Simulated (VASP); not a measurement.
Runs of VASP 6.6.1 on YHg. It takes space group Pm-3m (No. 221, cubic). Conventional cell: a = 3.680 Å, b = 3.680 Å, c = 3.680 Å, α = 90.00°, β = 90.00°, γ = 90.00°. Y (site symmetry m-3m) has 8 Hg at 3.19 Å and 6 Y at 3.68 Å within 4.2 Å. Hg (site symmetry m-3m) has 8 Y at 3.19 Å and 6 Hg at 3.68 Å within 4.2 Å. 

```csv
level,potentials or basis,spin,fixed moment (μB),cutoff (eV),gap on the mesh (eV),pressure (GPa),moment (μB)
r2SCAN,"VASP PAW PBE potentials, release 64 (Y_sv, Hg)",off,-,550,none,(a),-
LDA,"VASP PAW LDA potentials, release 64 (Y_sv, Hg)",collinear,0.8,500,-,-3.3,0.80
LDA,"VASP PAW LDA potentials, release 64 (Y_sv, Hg)",collinear,0.3,500,-,-3.1,0.30
LDA,"VASP PAW LDA potentials, release 64 (Y_sv, Hg)",collinear,0.05,500,-,-3.1,0.05
LDA,"VASP PAW LDA potentials, release 64 (Y_sv, Hg)",off,-,500,none,-3.1,-
```

Alike in all rows: task single point; cell as given; k mesh 9 × 9 × 9; smearing fermi-dirac 0.08 eV.

Question: Fill in the values left out.

Answer: (a) 1.6.

Caveats: spin-orbit coupling is left out, which moves the levels of the heavy elements; the cell stands under tension (at least some runs); the total moment is fixed, so each spin has its own Fermi level and the state may be an excited one (at least some runs); the PAW data sets were made with another functional, which shifts forces and pressure a little (at least some runs).

A k mesh can miss the band edges, and the runs leave out spin-orbit coupling on Hg, Y.

A gap of «none» marks levels without a gap at the run's occupations.

Wall time of the runs with 2 atoms in the input: LDA single point (4 runs), 20 s to 1.8 min each; r2SCAN single point, 1.8 min. They ran on one MPI rank of Intel Xeon (Emerald Rapids) or Intel Xeon 8481C. Launch command: `mpirun -np 1 vasp_std > vasp.out`. Each time covers all that its run computed. The hosts were shared with other jobs.
